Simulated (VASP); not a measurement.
Crystal: SiBN2.

```
CELL_PARAMETERS angstrom
3.73917 0.00000 0.00000
-1.86959 3.23822 0.00000
0.00000 0.00000 3.43765
ATOMIC_POSITIONS crystal
Si 0.00000 0.00000 0.00000
B 0.00000 0.00000 0.50000
N 0.33333 0.66667 0.50000
N 0.66667 0.33333 0.50000
```

The cell was generated, and may not be a known phase.

```yaml
Program: VASP 6.6.1
Task: relaxation of cell and atoms
Functional: PBE
Potentials_or_basis: VASP PAW PBE potentials, release 64 (Si, B, N)
Cutoff: 600 eV
k_mesh: 6 × 6 × 6
Occupations: gaussian, width 0.2 eV
Spin: no spin polarisation
```

At the start: pressure 13.2 GPa; volume 10.41 Å³/atom.

Question: Where does the relaxation end?

Answer: Over 6 steps the energy falls by 262.6 meV/atom and the volume is 10.30 Å³/atom (-1.0 %); space group P6/mmm (No. 191, to 0.1 Å) before and after.

The path:
```
step  energy change (eV)  largest force (eV/Å)  pressure (GPa)  volume (Å³)
   1              0.0000                0.0000           13.15        41.62
   2             -0.8375                0.0000          -12.30        46.33
   3             -0.8922                0.0000           -8.41        45.02
   4             -1.0373                0.0000           -1.13        41.81
   5             -1.0444                0.0000            1.21        41.02
   6             -1.0504                0.0000            0.26        41.21
```

Final structure:
```cif
data_structure
_symmetry_space_group_name_H-M 'P 1'
_symmetry_Int_Tables_number 1
_cell_length_a 3.4742
_cell_length_b 3.4742
_cell_length_c 3.9426
_cell_angle_alpha 90.000
_cell_angle_beta 90.000
_cell_angle_gamma 120.000
_cell_volume 41.21
loop_
_atom_site_label
_atom_site_type_symbol
_atom_site_fract_x
_atom_site_fract_y
_atom_site_fract_z
_atom_site_occupancy
Si1 Si 0.00000 0.00000 0.00000 1
B1 B 0.00000 0.00000 0.50000 1
N1 N 0.33333 0.66667 0.50000 1
N2 N 0.66667 0.33333 0.50000 1
```

Caveat: an odd number of electrons without spin polarisation forces a metal; a magnetic or distorted state may lie lower.

Time and hardware: the PBE cell relaxation behind this (4 atoms in its input) took 81 s of wall time on one MPI rank of Intel Xeon 8481C. Launch command: `mpirun -np 1 vasp_std > vasp.out`. The host was shared with other jobs, which can slow a run.
